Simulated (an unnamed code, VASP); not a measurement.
# One calculation of MgO2, two programs

Contents of INCAR:

```
ALGO = Normal
EDIFF = 1E-6
ENCUT = 600
GGA = PS
GGA_COMPAT = F
ISIF = 2
ISMEAR = 0
LASPH = T
LCHARG = F
LREAL = F
LWAVE = F
NBANDS = 23
NELM = 120
PREC = Accurate
SIGMA = 0.05
```

Contents of KPOINTS:

```
k-points
0
Gamma
  8 8 6
```

Contents of POSCAR:

```
MgO2
1.0
   -1.5839843869      2.7435414365      0.0000000000
    1.5839843869      0.9145138122      3.4568788297
    3.1679687738      1.8290276243     -3.4568788297
Mg O
2 4
Direct
   -0.0348488283     -0.0486704083      0.0134488228
    0.5348488283      0.5486704083      0.4865511772
    0.0332847075      0.8931270728      0.5776499408
    0.4667152925      0.3236090776      0.0639819840
    0.0332847075      0.1763909224      0.4360180160
    0.4667152925      0.6068729272      0.9223500592
```

Input for the unnamed code:

```yaml
crystal:
  lattice:
    - [-1.5839843869, 2.7435414365, 0.0]
    - [1.5839843869, 0.9145138122, 3.4568788297]
    - [3.1679687738, 1.8290276243, -3.4568788297]
  atoms:
    - { symbol: Mg, position: [-0.0348488283, -0.0486704083, 0.0134488228] }
    - { symbol: Mg, position: [0.5348488283, 0.5486704083, 0.4865511772] }
    - { symbol: O, position: [0.0332847075, 0.8931270728, 0.5776499408] }
    - { symbol: O, position: [0.4667152925, 0.3236090776, 0.063981984] }
    - { symbol: O, position: [0.0332847075, 0.1763909224, 0.436018016] }
    - { symbol: O, position: [0.4667152925, 0.6068729272, 0.9223500592] }
basis:
  ecutwfc: 520.0
kpoints:
  mp_grid: { grid: [8, 8, 6] }
hamiltonian:
  xc: pbesol
  pseudopotentials: { kind: paw, paw: { folder: soft_1 } }
scf:
  occupations: { method: gaussian, width: 0.05 }
output:
  forces: true
  stress: true
  eigenvalues: true
```

Change from the starting cell: mode 4 frozen in at -0.110 Å and mode 5 at -0.218 Å (largest displacements).

Alike in both runs: task single point; functional PBEsol; k mesh 8 × 8 × 6; occupations gaussian, width 0.05 eV; no spin polarisation.

```csv
,VASP,unnamed code
version,VASP 6.6.1,unnamed code
potentials or method,"VASP PAW PBE potentials, release 64 (Mg, O)","scalar-relativistic, plane waves, PAW"
plane-wave cutoff (eV),600,520
valence electrons in the cell,28,44
```

The unnamed code gave:

| Property | Result |
| --- | --- |
| gap on the k mesh at the Fermi level (eV) | 2.39 |
| least direct gap on the mesh (eV) | 2.39 |
| pressure (GPa) | -0.3 |
| traceless stress, the component that is largest in VASP (GPa) | 1.15 |
| rms of the force components (eV/Å) | 0.387 |

What did VASP give for the same quantities?

gap on the k mesh at the Fermi level (eV): 2.36; least direct gap on the mesh (eV): 2.36; pressure (GPa): -0.6; traceless stress, the component that is largest in VASP (GPa): 2.43; rms of the force components (eV/Å): 0.424.

VASP's potentials were made for PBE, not for PBEsol, and the unnamed code warns of the same on its side. Atom by atom the forces differ by 0.107 eV/Å (rms over components). The functional is the same, so the differences come from potentials, cutoffs and numerics. VASP's potentials hold 28 valence electrons a cell and the unnamed code's 44, so a difference there can come from the potentials and not from the codes.

Run times:

- unnamed code: 21 s of wall time on 2 threads of an Arm Neoverse N1, started by `dft run input.yaml --threads 2 --pin off --max-ram 4096MiB --backend cpu --events-out ev --progress --plain --runs-dir out`.

Each time is that of a single run on a shared host, so it is rough. A run may also have computed things that aren't shown. The unnamed code was a development build.
